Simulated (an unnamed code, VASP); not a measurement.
# Sr: VASP beside the unnamed code

The input INCAR:

```
SYSTEM = Sr
PREC     = Accurate       ! precision mode
ENCUT    = 520            ! plane-wave cutoff, eV
EDIFF    = 1E-7           ! SCF threshold, eV
ISMEAR   = 0              ! smearing method
SIGMA    = 0.1            ! smearing width, eV
LREAL    = .False.        ! projectors in reciprocal space
LASPH    = .True.         ! aspherical terms in the spheres
NELM     = 80             ! most SCF steps
ALGO     = Fast           ! electronic algorithm
ISIF     = 2              ! what is computed and relaxed
LWAVE    = .False.        ! write WAVECAR
LCHARG   = .False.        ! write CHGCAR
GGA      = PS             ! functional
NBANDS   = 28             ! bands
```

File KPOINTS:

```
regular mesh
0
Gamma
  8 8 8
  0 0 0
```

Contents of POSCAR:

```
Sr
1.0
   -4.2784361715      4.2784361715      3.5726569772
    4.2784361715     -4.2784361715      3.5726569772
    4.2784361715      4.2784361715     -3.5726569772
Sr
4
Direct
    0.1883731238      0.6883731238      0.8367306242
    0.8516424896      0.3516424896      0.1632693758
    0.6483575104      0.8116268762      0.5000000000
    0.3116268762      0.1483575104      0.5000000000
```

Input for the unnamed code:

```yaml
crystal:
  lattice:
    - [-4.2784361715, 4.2784361715, 3.5726569772]
    - [4.2784361715, -4.2784361715, 3.5726569772]
    - [4.2784361715, 4.2784361715, -3.5726569772]
  atoms:
    - { symbol: Sr, position: [0.1883731238, 0.6883731238, 0.8367306242] }
    - { symbol: Sr, position: [0.8516424896, 0.3516424896, 0.1632693758] }
    - { symbol: Sr, position: [0.6483575104, 0.8116268762, 0.5] }
    - { symbol: Sr, position: [0.3116268762, 0.1483575104, 0.5] }
basis:
  ecutwfc: 420
kpoints:
  mp_grid: { grid: [8, 8, 8] }
hamiltonian:
  xc: pbesol
scf:
  occupations: { method: gaussian, width: 0.1 }
output:
  forces: true
  stress: true
  eigenvalues: true
```

Alike in both runs: task single point; functional PBEsol; k mesh 8 × 8 × 8; occupations gaussian, width 0.1 eV; no spin polarisation.

|  | VASP | unnamed code |
| --- | --- | --- |
| version | VASP 6.6.1 | unnamed code |
| potentials or method | VASP PAW PBE potentials, release 64 (Sr_sv) | scalar-relativistic, plane waves, PAW |
| plane-wave cutoff (eV) | 520 | 420 |
| valence electrons in the cell | 40 | 40 |

VASP gave:

```
gap on the k mesh at the Fermi level (eV)                     : none
pressure (GPa)                                                : -1.1
traceless stress, the component that is largest in VASP (GPa) : 0.49
rms of the force components (eV/Å)                            : 0.081
```

Q: What did the unnamed code give for the same quantities?

A: gap on the k mesh at the Fermi level (eV): none; pressure (GPa): -1.1; traceless stress, the component that is largest in VASP (GPa): 0.48; rms of the force components (eV/Å): 0.081.

VASP's potentials were made for PBE, not for PBEsol. Atom by atom the forces differ by 0.000 eV/Å (rms over components). A gap of «none» marks a metal or a gap that the smearing closes.
